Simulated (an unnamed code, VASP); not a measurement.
# CaO: VASP beside the unnamed code

INCAR

```
  ALGO = Normal
  EDIFF = 1E-6
  ENCUT = 520
  GGA = PE
  ISIF = 2
  ISMEAR = 0
  LASPH = T
  LCHARG = F
  LREAL = F
  LWAVE = F
  NBANDS = 24
  NELM = 60
  PREC = Accurate
  SIGMA = 0.05
```

File KPOINTS:

```
k-points
0
Gamma
  9 9 6
```

Contents of POSCAR:

```
CaO
1.0
    3.9919758245      0.0000000000      0.0000000000
   -1.9959879122      3.4571524753      0.0000000000
    0.0000000000      0.0000000000      4.6412948097
Ca O
2 2
Direct
    0.3333333333      0.6666666667      0.7500000000
    0.6666666667      0.3333333333      0.2500000000
    0.3333333333      0.6666666667      0.2500000000
    0.6666666667      0.3333333333      0.7500000000
```

Input for the unnamed code:

```yaml
crystal:
  lattice:
    - [3.9919758245, 0.0, 0.0]
    - [-1.9959879122, 3.4571524753, 0.0]
    - [0.0, 0.0, 4.6412948097]
  atoms:
    - { symbol: Ca, position: [0.3333333333, 0.6666666667, 0.75] }
    - { symbol: Ca, position: [0.6666666667, 0.3333333333, 0.25] }
    - { symbol: O, position: [0.3333333333, 0.6666666667, 0.25] }
    - { symbol: O, position: [0.6666666667, 0.3333333333, 0.75] }
basis:
  ecutwfc: 420
kpoints:
  mp_grid: { grid: [9, 9, 6] }
hamiltonian:
  xc: pbe
scf:
  occupations: { method: gaussian, width: 0.05 }
output:
  forces: true
  stress: true
  eigenvalues: true
```

Change from the starting cell: strain +0.000 along x and y, -0.030 along z, atoms carried along.

Alike in both runs: task single point; functional PBE; k mesh 9 × 9 × 6; occupations gaussian, width 0.05 eV; no spin polarisation.

|  | VASP | unnamed code |
| --- | --- | --- |
| version | VASP 6.6.1 | unnamed code |
| potentials or method | VASP PAW PBE potentials, release 64 (Ca_sv, O) | scalar-relativistic, plane waves, PAW |
| plane-wave cutoff (eV) | 520 | 420 |
| valence electrons in the cell | 32 | 32 |

The unnamed code gave:

* gap on the k mesh at the Fermi level (eV): 3.17
* least direct gap on the mesh (eV): 3.17
* pressure (GPa): 4.4
* traceless stress, the component that is largest in VASP (GPa): 3.80

**Question.** What did VASP give for the same quantities?

**Answer.** gap on the k mesh at the Fermi level (eV): 3.15; least direct gap on the mesh (eV): 3.15; pressure (GPa): 4.9; traceless stress, the component that is largest in VASP (GPa): 3.97.
